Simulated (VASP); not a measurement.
Runs of VASP 6.6.1 on SnSe2. The structure is that of space group P-3m1 (No. 164), or close to it. The cells are those of the table. 

| cell | gap on the mesh (eV) | pressure (GPa) | largest force (eV/Å) |
| --- | --- | --- | --- |
| a = 3.839, b = 3.839, c = 12.523 Å, angles 90.0, 90.0, 60.0°, 6 atoms | 0.59 | -0.3 | 0.09 |
| a = 3.839, b = 3.839, c = 11.723 Å, angles 90.0, 90.0, 60.0°, 6 atoms | (c) | 0.6 | 0.09 |
| a = 3.839, b = 3.839, c = 11.873 Å, angles 90.0, 90.0, 60.0°, 6 atoms | 0.30 | 0.3 | 0.03 |
| a = 3.839, b = 3.839, c = 12.273 Å, angles 90.0, 90.0, 60.0°, 6 atoms | (a) | -0.2 | 0.06 |
| a = 3.839, b = 3.839, c = 12.773 Å, angles 90.0, 90.0, 60.0°, 6 atoms | (b) | -0.3 | 0.10 |

Alike in all rows: task single point; level PBE+D3(BJ); potentials or basis VASP PAW PBE potentials, release 64 (Sn_d, Se); no spin polarisation; k mesh 10 × 10 × 3; cutoff (eV) 520; smearing gaussian 0.03 eV.

Task: Estimate the missing entries.

Result: (a) 0.52; (b) 0.64; (c) 0.21.

Caveats: semilocal functionals underestimate gaps, and a narrow one can read as zero; spin-orbit coupling is left out, which moves the levels of the heavy elements.

A k mesh can miss the band edges, and the runs leave out spin-orbit coupling on Se, Sn.

Time and hardware: 5 timed runs behind this (PBE+D3(BJ) single point; inputs of 6 atoms) took 2.2 to 2.6 min of wall time each (median 2.3 min), on one MPI rank of Intel Xeon 6975P-C (Granite Rapids). Launch command: `mpirun -np 1 vasp_std > vasp.out`. The hosts were shared with other jobs, which can slow a run.
